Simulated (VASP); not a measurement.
# MgO (Fm-3m) in VASP: vibrations by perturbation theory with LDA

Aim: the vibrations by perturbation theory of MgO with LDA.

Everything below comes from runs of VASP 6.6.1. Logs are shortened: lines on timing, memory, paths and dates and some standing lists are left out, and cuts for length are marked.

### Step 1. The cell of the first run

It takes space group Fm-3m (No. 225, cubic). Conventional cell: a = 4.161 Å, b = 4.161 Å, c = 4.161 Å, α = 90.00°, β = 90.00°, γ = 90.00°. Mg (site symmetry m-3m) has 6 O at 2.08 Å within 2.8 Å. Within 2.8 Å of O (site symmetry m-3m) lie 6 Mg at 2.08 Å.

### Step 2. Vibrations by perturbation theory, LDA

Input file INCAR:

```
PREC = Accurate ; ENCUT = 600
EDIFF = 1E-8 ; ISMEAR = 0
SIGMA = 0.01 ; LREAL = False
LASPH = True ; NELM = 120
ALGO = Normal ; ISIF = 2
LWAVE = False ; LCHARG = False
GGA = CA ; NBANDS = 11
IBRION = 8 ; NSW = 1
GGA_COMPAT = False
```

Input file KPOINTS:

```
regular mesh
0
Gamma
  8 8 8
```

Input file POSCAR:

```
MgO
1.0
    0.0000000000      2.0803529743      2.0803529743
    2.0803529743      0.0000000000      2.0803529743
    2.0803529743      2.0803529743      0.0000000000
Mg O
1 1
Direct
    0.0000000000      0.0000000000      0.0000000000
    0.5000000000      0.5000000000      0.5000000000
```

Potentials or basis: VASP PAW LDA potentials, release 64 (Mg, O).

On the command line:

```sh
$ cat potpaw_LDA.64/Mg/POTCAR potpaw_LDA.64/O/POTCAR > POTCAR
$ mpirun -np 1 vasp_std > vasp.out
```

OUTCAR:

```text
PREC = Accurate
   ENCUT = 600
   EDIFF = 1E-8
   ISMEAR = 0
   LREAL = False
   LASPH = True
   NELM = 120
   ISIF = 2
   GGA = CA
   IBRION = 8
   NSW = 1

 ion  position               nearest neighbor table
   1  0.000  0.000  0.000-   2 2.08   2 2.08   2 2.08   2 2.08   2 2.08   2 2.08
   2  0.500  0.500  0.500-   1 2.08   1 2.08   1 2.08   1 2.08   1 2.08   1 2.08

  LATTYP: Found a face centered cubic cell.
 ALAT       =     4.1607059486

  Lattice vectors:

 A1 = (   0.0000000000,   2.0803529743,   2.0803529743)
 A2 = (   2.0803529743,   0.0000000000,   2.0803529743)
 A3 = (   2.0803529743,   2.0803529743,   0.0000000000)

Analysis of symmetry for initial positions (statically):
=====================================================================
 Subroutine PRICEL returns:
 Original cell was already a primitive cell.

 Routine SETGRP: Setting up the symmetry group for a
 face centered cubic supercell.

 Subroutine GETGRP returns: Found 48 space group operations
 (whereof 48 operations were pure point group operations)
 out of a pool of 48 trial point group operations.

The static configuration has the point symmetry O_h .

Analysis of symmetry for dynamics (positions and initial velocities):
=====================================================================
 Subroutine PRICEL returns:
 Original cell was already a primitive cell.

 Routine SETGRP: Setting up the symmetry group for a
 face centered cubic supercell.

 Subroutine GETGRP returns: Found 48 space group operations
 (whereof 48 operations were pure point group operations)
 out of a pool of 48 trial point group operations.

The dynamic configuration has the point symmetry O_h .

 Subroutine INISYM returns: Found 48 space group operations
 (whereof 48 operations are pure point group operations),
 and found     1 'primitive' translations

----------------------------------------------------------------------------------------

                                     Primitive cell

  volume of cell :      18.0070

  direct lattice vectors                    reciprocal lattice vectors
     0.000000000  2.080352974  2.080352974    -0.240343829  0.240343829  0.240343829
     2.080352974  0.000000000  2.080352974     0.240343829 -0.240343829  0.240343829
     2.080352974  2.080352974  0.000000000     0.240343829  0.240343829 -0.240343829

  length of vectors
     2.942063391  2.942063391  2.942063391     0.416287724  0.416287724  0.416287724

  position of ions in fractional coordinates (direct lattice)
     0.000000000  0.000000000  0.000000000
     0.500000000  0.500000000  0.500000000

  ion indices of the primitive-cell ions
   primitive index   ion index
                 1           1
                 2           2

----------------------------------------------------------------------------------------

 KPOINTS: regular mesh

Automatic generation of k-mesh.
 Grid dimensions read from file:
 generate k-points for:    8    8    8

 Generating k-lattice:

  Cartesian coordinates                     Fractional coordinates (reciprocal lattice)
    -0.030042979  0.030042979  0.030042979     0.125000000  0.000000000  0.000000000
     0.030042979 -0.030042979  0.030042979     0.000000000  0.125000000  0.000000000
     0.030042979  0.030042979 -0.030042979     0.000000000  0.000000000  0.125000000

  Length of vectors
     0.052035965  0.052035965  0.052035965

  Shift w.r.t. Gamma in fractional coordinates (k-lattice)
     0.000000000  0.000000000  0.000000000

 Subroutine IBZKPT returns following result:
 ===========================================

[... 82 lines left out ...]
 maximum number of plane-waves:       620
   NGX = 11   NGY = 11   NGZ = 11

--------------------------------------- Ionic step        1  -------------------------------------------

 number of electron       8.0000001 magnetization

 Free energy of the ion-electron system (eV)
  ---------------------------------------------------
  ext. energy  EPLUGINS =         0.00000000
  ---------------------------------------------------
  free energy    TOTEN  =       -13.44797182 eV

  energy without entropy =      -13.44797182  energy(sigma->0) =      -13.44797182

 E-fermi :   3.3444     XC(G=0): -11.7704

 val. band max:        3.1631756017   @ k =   0.0000   0.0000   0.0000
 cond. band min:       8.1883823893   @ k =   0.0000   0.0000   0.0000
 fundamental gap:      5.0252067876
 Fermi energy:         3.3444483812

 k-point     1 :       0.0000    0.0000    0.0000
  band No.  band energies     occupation
      1     -14.0351      2.00000
      2       3.1632      2.00000
      3       3.1632      2.00000
      4       3.1632      2.00000
      5       8.1884      0.00000
      6      18.8906      0.00000
      7      18.8906      0.00000
      8      18.8906      0.00000
      9      23.0126      0.00000
     10      24.7020      0.00000
     11      24.7020      0.00000
[... 309 lines left out ...]
 k-point    24 :      -0.3750    0.2500    0.1250
  band No.  band energies     occupation
      1     -12.4173      2.00000
      2      -1.0580      2.00000
      3       1.1066      2.00000
      4       2.1060      2.00000
      5      12.9235      0.00000
      6      15.5069      0.00000
      7      16.7571      0.00000
      8      20.2005      0.00000
      9      23.8486      0.00000
     10      25.3907      0.00000
     11      29.5395      0.00000

 [... further k-points ...]

------------------------ aborting loop because EDIFF is reached ----------------------------------------

  FORCE on cell =-STRESS in cart. coord.  units (eV):
  Direction    XX          YY          ZZ          XY          YZ          ZX
  --------------------------------------------------------------------------------------
  -------------------------------------------------------------------------------------
  Total       -0.2405684     -0.2405684     -0.2405684      0.0000000     -0.0000000      0.0000000
  in kB      -21.4046517    -21.4046517    -21.4046517      0.0000000     -0.0000000      0.0000000
  external PRESSURE =     -21.4046517 kB  Pullay stress =       0.0000000 kB

 VOLUME and BASIS-vectors are now :
 -----------------------------------------------------------------------------
  energy-cutoff  :      600.00
  volume of cell :       18.01
      direct lattice vectors                 reciprocal lattice vectors
     0.000000000  2.080352974  2.080352974    -0.240343829  0.240343829  0.240343829
     2.080352974  0.000000000  2.080352974     0.240343829 -0.240343829  0.240343829
     2.080352974  2.080352974  0.000000000     0.240343829  0.240343829 -0.240343829

 POSITION                                       TOTAL-FORCE (eV/Angst)
 -----------------------------------------------------------------------------------
      0.00000      0.00000      0.00000        -0.000000      0.000000     -0.000000
      2.08035      2.08035      2.08035         0.000000     -0.000000      0.000000
 -----------------------------------------------------------------------------------
    total drift:                               -0.000000     -0.000000      0.000000

  FREE ENERGIE OF THE ION-ELECTRON SYSTEM (eV)
  ---------------------------------------------------
  free  energy   TOTEN  =       -13.4479718199 eV

  energy  without entropy=      -13.4479718199  energy(sigma->0) =      -13.44797182

[... ionic steps 2 to 3 ...]

--------------------------------------- Ionic step        4  -------------------------------------------

------------------------ aborting loop because EDIFF is reached ----------------------------------------

[... ionic steps 5 to 6 ...]

--------------------------------------- Ionic step        7  -------------------------------------------

 Free energy of the ion-electron system (eV)
  ---------------------------------------------------
  ---------------------------------------------------
  free energy    TOTEN  =        -0.35282179 eV

  energy without entropy =       -0.35282179

------------------------ aborting loop because EDIFF is reached ----------------------------------------

 INTERNAL STRAIN TENSOR  FOR ION    2  DIRECTION 1   (eV/Angst):
 -----------------------------------------------------------------------------
    -0.00559 -0.00000  0.00000
    -0.00000  0.00714 -0.00000
    -0.00000 -0.00000  0.00714

 INTERNAL STRAIN TENSOR FOR ION    2 for displacements in x,y,z  (eV/Angst):
          X           Y           Z          XY          YZ          ZX
  --------------------------------------------------------------------------------
  x     0.00000     0.00000     0.00000     0.00000     0.00000     0.00000
  y     0.00000     0.00000     0.00000     0.00000     0.00000     0.00000
  z     0.00000     0.00000     0.00000     0.00000     0.00000     0.00000

 SECOND DERIVATIVES (NOT SYMMETRIZED)
 ------------------------------------
               1X          1Y          1Z          2X          2Y          2Z
  1X    -6.064355    0.000000    0.000000    6.064355    0.000000    0.000000
  1Y     0.000000   -6.064355    0.000000    0.000000    6.064355    0.000000
  1Z     0.000000    0.000000   -6.064355    0.000000    0.000000    6.064355
  2X     6.070858    0.000000    0.000000   -6.070858    0.000000    0.000000
  2Y     0.000000    6.070858    0.000000    0.000000   -6.070858    0.000000
  2Z     0.000000    0.000000    6.070858    0.000000    0.000000   -6.070858

 Eigenvectors and eigenvalues of the dynamical matrix
 ----------------------------------------------------

   1 f  =   12.398098 THz    77.899548 2PiTHz  413.556041 cm-1    51.274391 meV
             X         Y         Z           dx          dy          dz
      0.000000  0.000000  0.000000     0.000000    0.629854    0.000000
      2.080353  2.080353  2.080353     0.000000   -0.776713    0.000000
[... 21 lines left out ...]
   6 f/i=    0.003250 THz     0.020423 2PiTHz    0.108425 cm-1     0.013443 meV
             X         Y         Z           dx          dy          dz
      0.000000  0.000000  0.000000     0.000000    0.000000    0.776713
      2.080353  2.080353  2.080353     0.000000    0.000000    0.629854

--------------------------------------------------------------------------------------------------------

 ELASTIC MODULI CONTR FROM IONIC RELAXATION (kBar)
 Direction    XX          YY          ZZ          XY          YZ          ZX
 --------------------------------------------------------------------------------
 XX           0.0000      0.0000      0.0000      0.0000      0.0000      0.0000
 YY           0.0000      0.0000      0.0000      0.0000      0.0000      0.0000
 ZZ           0.0000      0.0000      0.0000      0.0000      0.0000      0.0000
 XY           0.0000      0.0000      0.0000      0.0000      0.0000      0.0000
 YZ           0.0000      0.0000      0.0000      0.0000      0.0000      0.0000
 ZX           0.0000      0.0000      0.0000      0.0000      0.0000      0.0000
 --------------------------------------------------------------------------------
```

Run time: 27 s. Hardware: 1 thread of Intel Xeon 8481C, shared host; peak memory 0.17 GiB.

Results:

```yaml
Highest_phonon_frequency_at_Γ_LO-TO_splitting_left_out: 414 cm⁻¹
```

Phonon frequencies in cm⁻¹ (negative: imaginary):
```csv
q point,frequencies
"(0.000, 0.000, 0.000)",0 0 0 414 414 414
```

Caveat: the cell stands under pressure or tension, which shifts response properties.
